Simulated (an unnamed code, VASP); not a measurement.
**SnO2 in VASP and in the unnamed code**

Contents of INCAR:

```
SYSTEM = SnO2
PREC     = Accurate       ! precision mode
ENCUT    = 600            ! plane-wave cutoff, eV
EDIFF    = 1E-6           ! SCF threshold, eV
ISMEAR   = -1             ! smearing method
SIGMA    = 0.05           ! smearing width, eV
LREAL    = .FALSE.        ! projectors in reciprocal space
LASPH    = .TRUE.         ! aspherical terms in the spheres
NELM     = 80             ! most SCF steps
ALGO     = Normal         ! electronic algorithm
ISIF     = 3              ! what is computed and relaxed
LWAVE    = .FALSE.        ! write WAVECAR
LCHARG   = .FALSE.        ! write CHGCAR
GGA      = B5             ! functional
ALDAX    = 1.0          
AGGAX    = 1.0          
AGGAC    = 1.0          
ALDAC    = 0.0          
IBRION   = 2              ! ionic algorithm
NSW      = 60             ! ionic steps
EDIFFG   = -0.01          ! ionic threshold
```

The input KPOINTS:

```
regular mesh
0
G
  10 10 10
  0 0 0
```

The input POSCAR:

```
SnO2
1.0
    1.6170930752      0.9336291223      4.8005925840
   -1.6170930752      0.9336291223      4.8005925840
    0.0000000000     -1.8672582446      4.8005925840
Sn O
1 2
Direct
    0.5000000000      0.5000000000      0.5000000000
    0.7628300000      0.7628300000      0.7628300000
    0.2371700000      0.2371700000      0.2371700000
```

input.yaml

```yaml
crystal:
  lattice:
    - [1.6170930752, 0.9336291223, 4.800592584]
    - [-1.6170930752, 0.9336291223, 4.800592584]
    - [0.0, -1.8672582446, 4.800592584]
  atoms:
    - { symbol: Sn, position: [0.5, 0.5, 0.5] }
    - { symbol: O, position: [0.76283, 0.76283, 0.76283] }
    - { symbol: O, position: [0.23717, 0.23717, 0.23717] }
hamiltonian:
  xc: blyp
  pseudopotentials: { kind: paw }
kpoints:
  mp_grid: { grid: [10, 10, 10] }
scf:
  occupations: { method: fermi_dirac, width: 0.05 }
output:
  forces: true
  stress: true
  eigenvalues: true
relax:
  f_tol: 0.01
  max_steps: 40
  cell: { stress_tol: 0.05 }
```

Alike in both runs: task relaxation of cell and atoms; functional BLYP; k mesh 10 × 10 × 10; occupations fermi-dirac, width 0.05 eV; no spin polarisation.

```csv
,VASP,unnamed code
version,VASP 6.6.1,unnamed code
potentials or method,"VASP PAW PBE potentials, release 64 (Sn_d, O)",unnamed-code PAW
plane-wave cutoff (eV),600,420
valence electrons in the cell,26,26
```

```csv
,VASP,unnamed code,unnamed code less VASP
"gap on the k mesh at the Fermi level, each at its own relaxed structure (eV)",1.78,1.99,+0.209
relaxed volume (Å³/atom),15.78,17.01,+1.230
relaxed length of the cell vector where the two differ most in proportion (Å),5.418,5.817,+0.3990
```

VASP's potentials were made for PBE, not for BLYP. One of these differences is far larger than is usual between the two programs; its cause wasn't traced.

Noted on the unnamed code's run: the volume moved by over 15 %; the plane-wave basis is chosen anew once the cell has moved, so the energies of steps on either side of that aren't comparable.

Time and hardware:

- unnamed code: 72 s of wall time on 2 threads of an Arm Neoverse V2, started by `dft run input.yaml --threads 2 --pin off --max-ram 5632MiB --backend cpu --events-out ev --progress --plain --runs-dir out`.

Each run was timed once on a shared host, so it is rough. The unnamed code's time covers its whole relaxation, of 31 steps. The unnamed code was a development build.
